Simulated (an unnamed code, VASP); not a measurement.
# One calculation of CdTeO4, two programs

```xyz
6
Lattice="4.2140 0.0000 0.0000 -2.1070 3.6494 0.0000 0.0000 0.0000 7.4495" Properties=species:S:1:pos:R:3 pbc="T T T"
Cd    0.0000    0.0000    3.7248
Te    0.0000    0.0000    0.0000
O     0.0000    2.4330    0.0000
O     2.1070    1.2165    0.0000
O     0.0000    0.0000    5.9944
O     0.0000    0.0000    1.4551
```

Alike in both runs: task single point; functional PBE; k mesh 6 × 6 × 4; occupations gaussian, width 0.1 eV; no spin polarisation.

|  | VASP | unnamed code |
| --- | --- | --- |
| version | VASP 6.6.1 | unnamed code |
| potentials or method | VASP PAW PBE potentials, release 64 (Cd, Te, O) | scalar-relativistic, plane waves, PAW |
| plane-wave cutoff (eV) | 520 | 420 |
| valence electrons in the cell | 42 | 60 |

```tsv
	VASP	unnamed code	unnamed code less VASP
gap on the k mesh at the Fermi level (eV)	none	none	-
rms of the force components (eV/Å)	11.111	11.305	+0.1939
```

Atom by atom the forces differ by 0.194 eV/Å (rms over components). A gap of «none» marks a metal or a gap that the smearing closes. With one functional, cell and mesh, what is left measures potentials, basis and numerics. VASP's potentials hold 42 valence electrons a cell and the unnamed code's 60, so a difference there can come from the potentials and not from the codes.

Neither program's run includes spin-orbit coupling.

Cost of the runs:

|  | VASP | unnamed code |
| --- | --- | --- |
| wall time | not given | 12 s |
| run on | 1 core | 1 thread |
| processor | Intel Xeon 6975P-C (Granite Rapids) | Intel Xeon at 2.5 GHz (Skylake/Cascade Lake) |
| launch command | `mpirun -np 1 vasp_std > vasp.out` | `dft run input.yaml --threads 1 --pin off --max-ram 2560MiB --backend cpu --events-out ev --progress --plain --runs-dir out` |

Each run was timed once on a shared host, so it is rough. A time includes anything else that the run computed. The unnamed code was a development build.
